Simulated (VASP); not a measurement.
# HfO2 (Fm-3m) in VASP: further runs

The runs below take HfO2 through relaxation of cell and atoms, with PBE+D3(BJ), PBEsol, RPBE.

Program: VASP 6.6.1. These are calculated values, not measurements. Logs are shortened: lines on timing, memory, paths and dates and some standing lists are left out, and cuts for length are marked.

## (1) The cell of the first run

The structure is cubic, space group Fm-3m (No. 225). The conventional cell has a = 5.115 Å, b = 5.115 Å, c = 5.115 Å, α = 90.00°, β = 90.00°, γ = 90.00°. Hf (site symmetry m-3m) has 8 O at 2.21 Å within 2.9 Å. O (site symmetry -43m) has 4 Hf at 2.21 Å and 6 O at 2.56 Å within 2.9 Å.

## (2) Relaxation of cell and atoms, PBE+D3(BJ)

File INCAR:

```
  PREC = Accurate
  ENCUT = 600
  EDIFF = 1E-7
  ISMEAR = 0
  SIGMA = 0.01
  LREAL = F
  LASPH = T
  NELM = 120
  ALGO = Normal
  ISIF = 3
  LWAVE = F
  LCHARG = F
  GGA = PE
  IVDW = 12
  IBRION = 2
  NSW = 80
  EDIFFG = -0.01
  GGA_COMPAT = F
  NELMIN = 4
```

File KPOINTS:

```
regular mesh
0
Gamma
  7 7 7
```

File POSCAR:

```
HfO2
1.0
    0.0000000000      2.5575000000      2.5575000000
    2.5575000000      0.0000000000      2.5575000000
    2.5575000000      2.5575000000      0.0000000000
Hf O
1 2
Direct
    0.0000000000      0.0000000000      0.0000000000
    0.2500000000      0.2500000000      0.2500000000
    0.7500000000      0.7500000000      0.7500000000
```

Potentials or basis: VASP PAW PBE potentials, release 64 (Hf_pv, O).

The run is started by

```
$ cat potpaw_PBE.64/Hf_pv/POTCAR potpaw_PBE.64/O/POTCAR > POTCAR
$ mpirun -np 1 vasp_std > vasp.out
```

OUTCAR:

```text
PREC = Accurate
   ENCUT = 600
   EDIFF = 1E-7
   ISMEAR = 0
   LREAL = F
   LASPH = T
   NELM = 120
   ISIF = 3
   GGA = PE
   IVDW = 12
   IBRION = 2
   NSW = 80
   EDIFFG = -0.01
   NELMIN = 4
 IVDW          = 12

 ion  position               nearest neighbor table
   1  0.000  0.000  0.000-   3 2.21   3 2.21   3 2.21   2 2.21   3 2.21   2 2.21   2 2.21   2 2.21

   2  0.250  0.250  0.250-   1 2.21   1 2.21   1 2.21   1 2.21
   3  0.750  0.750  0.750-   1 2.21   1 2.21   1 2.21   1 2.21

  LATTYP: Found a face centered cubic cell.
 ALAT       =     5.1150000000

  Lattice vectors:

 A1 = (   0.0000000000,   2.5575000000,   2.5575000000)
 A2 = (   2.5575000000,   0.0000000000,   2.5575000000)
 A3 = (   2.5575000000,   2.5575000000,   0.0000000000)

Analysis of symmetry for initial positions (statically):
=====================================================================
 Subroutine PRICEL returns:
 Original cell was already a primitive cell.

 Routine SETGRP: Setting up the symmetry group for a
 face centered cubic supercell.

 Subroutine GETGRP returns: Found 48 space group operations
 (whereof 48 operations were pure point group operations)
 out of a pool of 48 trial point group operations.

The static configuration has the point symmetry O_h .

Analysis of symmetry for dynamics (positions and initial velocities):
=====================================================================
 Subroutine PRICEL returns:
 Original cell was already a primitive cell.

 Routine SETGRP: Setting up the symmetry group for a
 face centered cubic supercell.

 Subroutine GETGRP returns: Found 48 space group operations
 (whereof 48 operations were pure point group operations)
 out of a pool of 48 trial point group operations.

The dynamic configuration has the point symmetry O_h .

 Subroutine INISYM returns: Found 48 space group operations
 (whereof 48 operations are pure point group operations),
 and found     1 'primitive' translations

----------------------------------------------------------------------------------------

                                     Primitive cell

  volume of cell :      33.4562

  direct lattice vectors                    reciprocal lattice vectors
     0.000000000  2.557500000  2.557500000    -0.195503421  0.195503421  0.195503421
     2.557500000  0.000000000  2.557500000     0.195503421 -0.195503421  0.195503421
     2.557500000  2.557500000  0.000000000     0.195503421  0.195503421 -0.195503421

  length of vectors
     3.616851186  3.616851186  3.616851186     0.338621859  0.338621859  0.338621859

  position of ions in fractional coordinates (direct lattice)
     0.000000000  0.000000000  0.000000000
     0.250000000  0.250000000  0.250000000
     0.750000000  0.750000000  0.750000000

  ion indices of the primitive-cell ions
   primitive index   ion index
                 1           1
                 2           2
                 3           3

----------------------------------------------------------------------------------------

 KPOINTS: regular mesh

Automatic generation of k-mesh.
 Grid dimensions read from file:
 generate k-points for:    7    7    7

 Generating k-lattice:

  Cartesian coordinates                     Fractional coordinates (reciprocal lattice)
    -0.027929060  0.027929060  0.027929060     0.142857143  0.000000000  0.000000000
     0.027929060 -0.027929060  0.027929060     0.000000000  0.142857143  0.000000000
     0.027929060  0.027929060 -0.027929060     0.000000000  0.000000000  0.142857143

  Length of vectors
     0.048374551  0.048374551  0.048374551

  Shift w.r.t. Gamma in fractional coordinates (k-lattice)
     0.000000000  0.000000000  0.000000000

 Subroutine IBZKPT returns following result:
 ===========================================

 Found     20 irreducible k-points:

 Following reciprocal coordinates:
            Coordinates               Weight
  0.000000  0.000000  0.000000      1.000000
  0.142857  0.000000  0.000000      8.000000
  0.285714  0.000000  0.000000      8.000000
  0.428571  0.000000  0.000000      8.000000
  0.142857  0.142857  0.000000      6.000000
  0.285714  0.142857  0.000000     24.000000
[... 12 lines left out ...]
 -0.428571  0.428571  0.142857     24.000000
 -0.285714  0.428571  0.142857     24.000000
   k-points           NKPTS =     20   k-points in BZ     NKDIM =     20   number of bands    NBANDS=     15
   number of dos      NEDOS =    301   number of ions     NIONS =      3
   total plane-waves  NPLWV =  27000
   dimension x,y,z NGX =    30 NGY =   30 NGZ =   30
   dimension x,y,z NGXF=    60 NGYF=   60 NGZF=   60
   ions per type =               1   2
   NGX,Y,Z   is equivalent  to a cutoff of  13.79, 13.79, 13.79 a.u.
   NGXF,Y,Z  is equivalent  to a cutoff of  27.58, 27.58, 27.58 a.u.
 SYSTEM =  unknown system
   PREC   = accura    normal or accurate (medium, high low for compatibility)
   ISTART =      0    job   : 0-new  1-cont  2-samecut
   ICHARG =      2    charge: 1-file 2-atom 10-const
   ISPIN  =      1    spin polarized calculation?
   LNONCOLLINEAR =      F non collinear calculations
   LSORBIT =      F    spin-orbit coupling
   LASPH  =      T    aspherical Exc in radial PAW
   ENCUT  =  600.0 eV  44.10 Ry    6.64 a.u.   7.22  7.22  7.22*2*pi/ulx,y,z
   NELM   =    120;   NELMIN=  4; NELMDL= -5     # of ELM steps
   EDIFF  = 0.1E-06   stopping-criterion for ELM
   LREAL  =      F    real-space projection
   EDIFFG = -.1E-01   stopping-criterion for IOM
   NSW    =     80    number of steps for IOM
   IBRION =      2    ionic relax: 0-MD 1-quasi-New 2-CG
   NFREE  =      1    steps in history (QN), initial steepest desc. (CG)
   ISIF   =      3    stress and relaxation
   ISYM   =      2    0-nonsym 1-usesym 2-fastsym
   POTIM  = 0.5000    time-step for ionic-motion
   TEBEG  =    0.0;   TEEND  =   0.0 temperature during run
   PSTRESS=    0.0 pullay stress
   NELECT =      22.0000    total number of electrons
   NUPDOWN=      -1.0000    fix difference up-down
   EMIN   =  10.00;   EMAX   =-10.00  energy-range for DOS
   EFERMI =   0.00;   METHOD = LEGACY
   ISMEAR =     0;   SIGMA  =   0.01  broadening in eV -4-tet -1-fermi 0-gaus
   EFERMI_NEDOS =   21; number of points for ismear=-14 and -15
   IALGO  =     38    algorithm
   IMIX   =      4    mixing-type and parameters
     AMIX     =   0.40;   BMIX     =  1.00
     AMIX_MAG =   1.60;   BMIX_MAG =  1.00
  volume/ion in A,a.u.               =      11.15        75.26
  Fermi-wavevector in a.u.,A,eV,Ry     =   1.423607  2.690227 27.574337  2.026657
  Thomas-Fermi vector in A             =   2.544186
   LORBIT       =      0    0 simple, 1 ext, 2 COOP (PROOUT), +10 PAW based schemes
   GGA     = PE    functional components
   LHFCALC =     F    Hartree Fock is set to
   AEXX    =    0.0000 exact exchange contribution
   IVDW    =    12    specifies the selected vdW correction
   LEPSILON=     F    determine dielectric tensor
   LRPA    =     F    only Hartree local field effects (RPA)
 conjugate gradient relaxation of ions
 non-spin polarized calculation
 Gauss-broadening in eV      SIGMA  =   0.01
  energy-cutoff  :      600.00
  volume of cell :       33.46
 maximum number of plane-waves:      1139
 NGX is ok and might be reduce to    30
   NGX = 15   NGY = 15   NGZ = 15

--------------------------------------- Ionic step        1  -------------------------------------------

 number of electron      21.9999993 magnetization

 Free energy of the ion-electron system (eV)
  ---------------------------------------------------
  ext. energy  EPLUGINS =         0.00000000
  ---------------------------------------------------
  free energy    TOTEN  =       -30.23889476 eV

  energy without entropy =      -30.23889476  energy(sigma->0) =      -30.23889476

------------------------ aborting loop because EDIFF is reached ----------------------------------------

 Edisp (eV)   -0.69884

 E8    (eV) :    -0.3050

  FORCE on cell =-STRESS in cart. coord.  units (eV):
  Direction    XX          YY          ZZ          XY          YZ          ZX
  --------------------------------------------------------------------------------------
  -------------------------------------------------------------------------------------
  Total      -2.03771    -2.03771    -2.03771     0.00000     0.00000     0.00000
  in kB     -97.58347   -97.58347   -97.58347     0.00000     0.00000     0.00000
  external pressure =      -97.58 kB  Pullay stress =        0.00 kB

 VOLUME and BASIS-vectors are now :
 -----------------------------------------------------------------------------
  energy-cutoff  :      600.00
  volume of cell :       33.46
      direct lattice vectors                 reciprocal lattice vectors
     0.000000000  2.557500000  2.557500000    -0.195503421  0.195503421  0.195503421
     2.557500000  0.000000000  2.557500000     0.195503421 -0.195503421  0.195503421
     2.557500000  2.557500000  0.000000000     0.195503421  0.195503421 -0.195503421
[... 83 lines left out ...]
 POSITION                                       TOTAL-FORCE (eV/Angst)
 -----------------------------------------------------------------------------------
      0.00000      0.00000      0.00000         0.000000     -0.000000     -0.000000
      1.26168      1.26168      1.26168        -0.000000      0.000000     -0.000000
      3.78503      3.78503      3.78503         0.000000     -0.000000      0.000000
 -----------------------------------------------------------------------------------
    total drift:                                0.000000     -0.000000      0.000000

  FREE ENERGIE OF THE ION-ELECTRON SYSTEM (eV)
  ---------------------------------------------------
  free  energy   TOTEN  =       -30.9801300884 eV

  energy  without entropy=      -30.9801300884  energy(sigma->0) =      -30.98013009

--------------------------------------- Ionic step        4  -------------------------------------------

 number of electron      21.9999999 magnetization

 Free energy of the ion-electron system (eV)
  ---------------------------------------------------
  ext. energy  EPLUGINS =         0.00000000
  ---------------------------------------------------
  free energy    TOTEN  =       -30.25035079 eV

  energy without entropy =      -30.25035079  energy(sigma->0) =      -30.25035079

 E-fermi :   4.4002     XC(G=0): -11.9166

 val. band max:        4.3105783554   @ k =  -0.4286   0.4286   0.0000
 cond. band min:       8.3209419251   @ k =   0.0000   0.0000   0.0000
 fundamental gap:      4.0103635697
 Fermi energy:         4.4001739833

 k-point     1 :       0.0000    0.0000    0.0000
  band No.  band energies     occupation
      1     -25.2154      2.00000
      2     -25.2154      2.00000
      3     -25.2154      2.00000
      4     -14.4201      2.00000
      5     -11.3144      2.00000
      6      -1.0297      2.00000
      7      -1.0297      2.00000
      8      -1.0297      2.00000
      9       3.7882      2.00000
     10       3.7882      2.00000
     11       3.7882      2.00000
     12       8.3209      0.00000
     13       8.3209      0.00000
     14      10.3590      0.00000
     15      15.0112      0.00000
[... 366 lines left out ...]
 POSITION                                       TOTAL-FORCE (eV/Angst)
 -----------------------------------------------------------------------------------
      2.52267     -0.00000      2.52267         0.000000      0.000000      0.000000
      1.26134      1.26134      1.26134         0.000000     -0.000000     -0.000000
      3.78401      3.78401      3.78401        -0.000000     -0.000000      0.000000
 -----------------------------------------------------------------------------------
    total drift:                                0.000000     -0.000000      0.000000

  FREE ENERGIE OF THE ION-ELECTRON SYSTEM (eV)
  ---------------------------------------------------
  free  energy   TOTEN  =       -30.9801394720 eV

  energy  without entropy=      -30.9801394720  energy(sigma->0) =      -30.98013947

 reached required accuracy - stopping structural energy minimisation
```

Wall time 97 s (1 thread of Intel Xeon 8259CL, shared host); peak memory 0.19 GiB.

Results:

```
Free energy                           : -30.9801 eV
Relaxed volume                        : 10.70 Å³/atom
Relaxed cell                          : a = 3.568 Å, b = 3.568 Å, c = 3.568 Å, α = 60.00°, β = 60.00°, γ = 60.00°
Space group after relaxing (to 0.1 Å) : Fm-3m (No. 225)
Energy gained by relaxing             : 14.1 meV/atom
Ionic steps                           : 4
Pressure after relaxing               : 0.1 GPa
Band gap on the k mesh                : 4.01 eV (least direct gap 4.21 eV)
Dispersion energy per atom            : -0.243 eV
```

Step by step:
```
step  energy change (eV)  largest force (eV/Å)  pressure (GPa)  volume (Å³)
   1              0.0000                0.0000           -9.76        33.46
   2              0.0528                0.0000           17.47        30.27
   3             -0.0424                0.0000           -0.15        32.13
   4             -0.0424                0.0000            0.06        32.11
```

Final structure:
```xyz
3
Lattice="0.0000 2.5227 2.5227 2.5227 0.0000 2.5227 2.5227 2.5227 0.0000" Properties=species:S:1:pos:R:3 pbc="T T T"
Hf    2.5227    0.0000    2.5227
O     1.2613    1.2613    1.2613
O     3.7840    3.7840    3.7840
```

Levels at points of the mesh, in eV from the valence-band top:
| k point | band 8 | band 9 | band 10 | band 11 | band 12 | band 13 | band 14 | band 15 |
| --- | --- | --- | --- | --- | --- | --- | --- | --- |
| (0.00, 0.00, 0.00) | -5.34 | -0.52 | -0.52 | -0.52 | 4.01 | 4.01 | 6.05 | 10.70 |

Caveat: spin-orbit coupling is left out, which moves the levels of the heavy elements; an odd mesh through Γ misses points on the zone boundary, where band edges can lie.

## (3) Relaxation of cell and atoms, PBEsol

File INCAR:

```
SYSTEM = HfO2
ALGO = Normal ; EDIFF = 1E-7
EDIFFG = -0.01 ; ENCUT = 600
GGA = PS ; GGA_COMPAT = .FALSE.
IBRION = 2 ; ISIF = 3
ISMEAR = 0 ; LASPH = .TRUE.
LCHARG = .FALSE. ; LREAL = .FALSE.
LWAVE = .FALSE. ; NELM = 120
NELMIN = 4 ; NSW = 80
PREC = Accurate ; SIGMA = 0.01
```

File KPOINTS:

```
k-points
0
G
  7 7 7
  0 0 0
```

POSCAR is that of step 2.

Potentials or basis: VASP PAW PBE potentials, release 64 (Hf_pv, O).

The run is started by

```
$ cat potpaw_PBE.64/Hf_pv/POTCAR potpaw_PBE.64/O/POTCAR > POTCAR
$ mpirun -np 1 vasp_std > vasp.out
```

Run time: 86 s. Hardware: 1 thread of Intel Xeon 8259CL, shared host; peak memory 0.18 GiB.

The run converged. Its results:

| Item | Value |
| --- | --- |
| Free energy | -31.6471 eV |
| Relaxed volume | 10.53 Å³/atom |
| Relaxed cell | a = 3.549 Å, b = 3.549 Å, c = 3.549 Å, α = 60.00°, β = 60.00°, γ = 60.00° |
| Space group after relaxing (to 0.1 Å) | Fm-3m (No. 225) |
| Energy gained by relaxing | 28.0 meV/atom |
| Ionic steps | 4 |
| Pressure after relaxing | 0.0 GPa |
| Band gap on the k mesh | 3.95 eV (least direct gap 4.13 eV) |

Step by step:
```tsv
step	energy change (eV)	largest force (eV/Å)	pressure (GPa)	volume (Å³)
1	0.0000	0.0000	-13.75	33.46
2	0.1212	0.0000	27.64	29.03
3	-0.0839	0.0000	-0.36	31.64
4	-0.0839	0.0000	-0.03	31.60
```

Final structure:
```
CELL_PARAMETERS angstrom
0.00000 2.50932 2.50932
2.50932 0.00000 2.50932
2.50932 2.50932 0.00000
ATOMIC_POSITIONS crystal
Hf 0.00000 0.00000 0.00000
O 0.25000 0.25000 0.25000
O 0.75000 0.75000 0.75000
```

Levels at points of the mesh, in eV from the valence-band top:
```
           k point  band 8  band 9  band 10  band 11  band 12  band 13  band 14  band 15
(0.00, 0.00, 0.00)   -5.50   -0.54    -0.54    -0.54     3.95     3.95     5.99    10.90
```

Caveat: the PAW data sets were made with another functional, which shifts forces and pressure a little; spin-orbit coupling is left out, which moves the levels of the heavy elements; an odd mesh through Γ misses points on the zone boundary, where band edges can lie. A hybrid or GW would open this gap; PBEsol tends to underestimate it.

## (4) Relaxation of cell and atoms, RPBE

File INCAR:

```
SYSTEM = HfO2
  ALGO = Normal
  EDIFF = 1E-7
  EDIFFG = -0.01
  ENCUT = 600
  GGA = RP
  GGA_COMPAT = .FALSE.
  IBRION = 2
  ISIF = 3
  ISMEAR = 0
  LASPH = .TRUE.
  LCHARG = .FALSE.
  LREAL = .FALSE.
  LWAVE = .FALSE.
  NELM = 120
  NELMIN = 4
  NSW = 80
  PREC = Accurate
  SIGMA = 0.01
```

KPOINTS is that of step 3.

POSCAR is that of step 3.

The run is started by

```
$ cat potpaw_PBE.64/Hf_pv/POTCAR potpaw_PBE.64/O/POTCAR > POTCAR
$ mpirun -np 1 vasp_std > vasp.out
```

Wall time 71 s (1 thread of Intel Xeon 8259CL, shared host); peak memory 0.18 GiB.

The run converged. Its results:

| Quantity | Value |
| --- | --- |
| Free energy | -28.9134 eV |
| Relaxed volume | 11.09 Å³/atom |
| Relaxed cell | a = 3.610 Å, b = 3.610 Å, c = 3.610 Å, α = 60.00°, β = 60.00°, γ = 60.00° |
| Space group after relaxing (to 0.1 Å) | Fm-3m (No. 225) |
| Energy gained by relaxing | 0.3 meV/atom |
| Ionic steps | 3 |
| Pressure after relaxing | 0.0 GPa |
| Band gap on the k mesh | 3.99 eV (least direct gap 4.20 eV) |

The path:
```tsv
step	energy change (eV)	largest force (eV/Å)	pressure (GPa)	volume (Å³)
1	0.0000	0.0000	-1.36	33.46
2	0.0007	0.0000	1.89	33.00
3	-0.0008	0.0000	0.01	33.26
```

Final structure:
```yaml
crystal:
  lattice:
    - [0.00000, 2.55255, 2.55255]
    - [2.55255, 0.00000, 2.55255]
    - [2.55255, 2.55255, 0.00000]
  atoms:
    - { symbol: Hf, position: [0.00000, 0.00000, 0.00000] }
    - { symbol: O, position: [0.25000, 0.25000, 0.25000] }
    - { symbol: O, position: [0.75000, 0.75000, 0.75000] }
```

Levels at points of the mesh, in eV from the valence-band top:
```csv
k point,band 9,band 10,band 11,band 12,band 13,band 14
"(0.00, 0.00, 0.00)",-0.51,-0.51,-0.51,3.99,3.99,5.92
```

Caveat: the PAW data sets were made with another functional, which shifts forces and pressure a little; spin-orbit coupling is left out, which moves the levels of the heavy elements; an odd mesh through Γ misses points on the zone boundary, where band edges can lie.

## (5) The runs side by side

```csv
level,gap on the mesh (eV),pressure (GPa),relaxed volume (Å³/atom)
PBE+D3(BJ),4.01,0.1,10.70
PBEsol,3.95,0.0,10.53
RPBE,3.99,0.0,11.09
```

Alike in all rows: task relaxation of cell and atoms; potentials or basis VASP PAW PBE potentials, release 64 (Hf_pv, O); no spin polarisation; cell relaxed; k mesh 7 × 7 × 7; cutoff (eV) 600; smearing gaussian 0.01 eV.

Caveats: spin-orbit coupling is left out, which moves the levels of the heavy elements; an odd mesh through Γ misses points on the zone boundary, where band edges can lie; the PAW data sets were made with another functional, which shifts forces and pressure a little (at least some runs).

Absolute energies hang on the potentials; compare differences alone.
